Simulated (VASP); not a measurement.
# ScSi2: single point with r2SCAN

Crystal: ScSi2.

```
CELL_PARAMETERS angstrom
3.98519 0.00000 0.00000
-1.99260 3.45128 0.00000
0.00000 0.00000 3.59166
ATOMIC_POSITIONS crystal
Sc 0.00000 0.00000 0.00000
Si 0.66667 0.33333 0.50000
Si 0.33333 0.66667 0.50000
```

```yaml
Program: VASP 6.6.1
Task: single point
Functional: r2SCAN
Potentials_or_basis: VASP PAW PBE potentials, release 64 (Sc_sv, Si)
Cutoff: 520 eV
k_mesh: 8 × 8 × 7
Occupations: fermi-dirac, width 0.05 eV
Spin: no spin polarisation
```

The pressure is 2.2 GPa and the band gap on the k mesh is zero (an odd number of electrons rules out a gap without spin polarisation).

Stress tensor (GPa, compression positive):
```
2.10 0.00 0.00
0.00 2.10 0.00
0.00 0.00 2.38
```

Levels at points of the mesh, in eV from the Fermi level:
```tsv
k point	band 6	band 7	band 8	band 9	band 10	band 11	band 12	band 13
(0.00, 0.00, 0.00)	-4.03	-4.03	-1.96	-1.27	-1.06	0.55	0.55	1.83
(0.50, 0.00, 0.00)	-9.83	-4.79	-3.00	-1.91	1.26	1.68	1.82	2.18
```

Run time: 56 s on 1 thread of Intel(R) Xeon(R) 6975P-C (Granite Rapids) (shared host), peak memory 0.18 GiB.

Caveat: the PAW data sets were made with another functional, which shifts forces and pressure a little; an odd number of electrons without spin polarisation forces a metal; a magnetic or distorted state may lie lower.
